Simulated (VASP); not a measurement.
The system is HfB2.

```
CELL_PARAMETERS angstrom
-1.59275 2.73235 -0.01071
0.03378 0.00580 3.45266
4.79036 2.73934 0.05027
ATOMIC_POSITIONS crystal
Hf 0.38466 0.02174 0.47461
Hf 0.08835 0.99884 0.00163
B 0.46521 0.50503 0.19622
B 0.05529 0.44791 0.63260
B 0.01264 0.51418 0.37053
B 0.49385 0.51231 0.82441
```

| Property | Result |
| --- | --- |
| Program | VASP 6.6.1 |
| Task | relaxation of cell and atoms |
| Functional | PBE |
| Potentials or basis | VASP PAW PBE potentials, release 64 (Hf_pv, B) |
| Cutoff | 600 eV |
| k mesh | 8 × 6 × 4 |
| Occupations | gaussian, width 0.2 eV |
| Spin | no spin polarisation |

At the start: pressure 27.2 GPa; volume 10.04 Å³/atom.

How do energy, volume and symmetry change on relaxing?

Over 15 steps the energy falls by 828.2 meV/atom and the volume is 9.95 Å³/atom (-1.0 %); space group P1 (No. 1, to 0.1 Å) before, P6/mmm (No. 191, to 0.1 Å).

The path:
| step | energy change (eV) | largest force (eV/Å) | pressure (GPa) | volume (Å³) |
| --- | --- | --- | --- | --- |
| 1 | 0.0000 | 10.4632 | 27.20 | 60.25 |
| 2 | -1.8331 | 1.9947 | -31.11 | 76.24 |
| 3 | -3.6454 | 2.1465 | -20.42 | 67.57 |
| 4 | -3.6543 | 2.2915 | -19.57 | 67.28 |
| 5 | -4.6537 | 1.8107 | 9.00 | 58.10 |
| 6 | -4.6879 | 1.5787 | 3.32 | 59.33 |
| 7 | -4.9351 | 0.5542 | 1.10 | 59.45 |
| 8 | -4.9361 | 0.5814 | 1.05 | 59.46 |
| 9 | -4.9631 | 0.1991 | -1.22 | 59.96 |
| 10 | -4.9633 | 0.2072 | -1.44 | 60.01 |
| 11 | -4.9673 | 0.1322 | 1.02 | 59.43 |
| 12 | -4.9677 | 0.1452 | 0.48 | 59.55 |
| 13 | -4.9688 | 0.0290 | 0.02 | 59.66 |
| 14 | -4.9688 | 0.0267 | 0.00 | 59.67 |
| 15 | -4.9689 | 0.0064 | -0.05 | 59.68 |

Final structure:
```
Hf B
1.0
    -1.57009    2.71987   -0.00127
    -0.00073    0.00078    3.48743
     4.71862    2.72447    0.00058
Hf B
2 4
Cartesian
  1.5733 2.7230 3.4869
  3.1485 5.4442 -0.0006
  0.0004 1.8138 1.7433
  3.1446 1.8163 1.7440
  0.0034 3.6287 1.7424
  3.1474 3.6315 1.7439
```

Cost: the PBE cell relaxation behind this (6 atoms in its input) needed 19 min on one MPI rank of Intel Xeon Platinum 8488C (Sapphire Rapids). The command was `mpirun -np 1 vasp_std > vasp.out`. The host was shared with other jobs, which can slow a run.
